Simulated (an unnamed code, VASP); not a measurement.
# One calculation of Sc2Ta, two programs

```
CELL_PARAMETERS angstrom
3.72923 0.00000 0.00000
-1.86461 3.22961 0.00000
0.00000 0.00000 3.85479
ATOMIC_POSITIONS crystal
Sc 0.33333 0.66667 0.50000
Sc 0.66667 0.33333 0.50000
Ta 0.00000 0.00000 0.00000
```

Change from the starting cell: species swapped into the CrB2 type (P6/mmm, No. 191).

Alike in both runs: task relaxation of cell and atoms; functional PBE; k mesh 6 × 6 × 4; occupations gaussian, width 0.1 eV; no spin polarisation.

|  | VASP | unnamed code |
| --- | --- | --- |
| version | VASP 6.6.1 | unnamed code |
| potentials or method | VASP PAW PBE potentials, release 64 (Sc_sv, Ta_pv), cutoff 600 eV | scalar-relativistic, plane waves, PAW |
| valence electrons in the cell | 33 | 35 |

VASP gave:

```
gap on the k mesh at the Fermi level, each at its own relaxed structure (eV) : none
relaxed volume (Å³/atom)                                                     : 20.92
relaxed length of the cell vector where the two differ most in proportion (Å)              : 2.942
```

Question: Estimate the unnamed code's values.

Answer: gap on the k mesh at the Fermi level, each at its own relaxed structure (eV): none; relaxed volume (Å³/atom): 20.91; relaxed length of the cell vector where the two differ most in proportion (Å): 2.940.

A gap of «none» marks a metal or a gap that the smearing closes. VASP's potentials hold 33 valence electrons a cell and the unnamed code's 35, so a difference there can come from the potentials and not from the codes.

The k mesh is coarse, so the values compare programs but aren't converged. Neither program's run includes spin-orbit coupling. Noted on VASP's run: the volume moved by over 15 %.

Cost of the runs:

- unnamed code: 28 s of wall time on 1 thread of an Intel Xeon at 2.7 GHz, started by `dft run input.yaml --threads 1 --pin off --max-ram 2560MiB --backend cpu --events-out ev --progress --plain --runs-dir out`.

Each run was timed once on a shared host, so it is rough. The unnamed code's time covers its whole relaxation, of 13 steps. The unnamed code was a development build. These times show the scale of the cost.
